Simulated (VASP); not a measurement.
A run of VASP 6.6.1:

The input POSCAR:

```
Sb
1.0
    4.1051829493      0.0000000000      0.0000000000
   -2.0525914747      3.5551927213      0.0000000000
    0.0000000000      0.0000000000     26.8552477996
Sb
2
Direct
    0.3333333333      0.6666666667      0.3149797942
    0.6666666667      0.3333333333      0.3749272228
```

The input INCAR.step1:

```
  PREC = Accurate
  ENCUT = 440
  ISMEAR = 0
  SIGMA = 0.01
  LREAL = F
  LASPH = T
  NELM = 120
  LDIPOL = T
  IDIPOL = 3
  DIPOL = 0.5 0.5 0.345
  NBANDS = 12
  GGA = PE
  ALGO = Normal
  EDIFF = 1E-5
  LWAVE = T
  LCHARG = F
  GGA_COMPAT = F
  NELMDL = -8
```

File INCAR.step2:

```
  PREC = Accurate
  ENCUT = 440
  EDIFF = 1E-6
  ISMEAR = 0
  SIGMA = 0.01
  LREAL = F
  LASPH = T
  NELM = 120
  ALGO = Normal
  ISIF = 2
  LWAVE = F
  LCHARG = F
  LDIPOL = T
  IDIPOL = 3
  DIPOL = 0.5 0.5 0.345
  METAGGA = R2SCAN
  LMIXTAU = T
  NBANDS = 12
  ISTART = 1
  GGA_COMPAT = F
```

Contents of KPOINTS:

```
Automatic mesh
0
Gamma
  6 6 1
```

Potentials or basis: VASP PAW PBE potentials, release 64 (Sb).

Launch:

```sh
$ cat potpaw_PBE.64/Sb/POTCAR > POTCAR
$ cp INCAR.step1 INCAR
$ mpirun -np 1 vasp_std > vasp.out
$ cp INCAR.step2 INCAR
$ mpirun -np 1 vasp_std > vasp.out
```

Hardware: 1 thread of Intel(R) Xeon(R) Processor (Emerald Rapids) (shared host).

Question: Estimate the wall time of this run.

Answer: Run time: 3.1 min on 1 thread of Intel(R) Xeon(R) Processor (Emerald Rapids) (shared host), peak memory 0.39 GiB. Counts: k points 7.
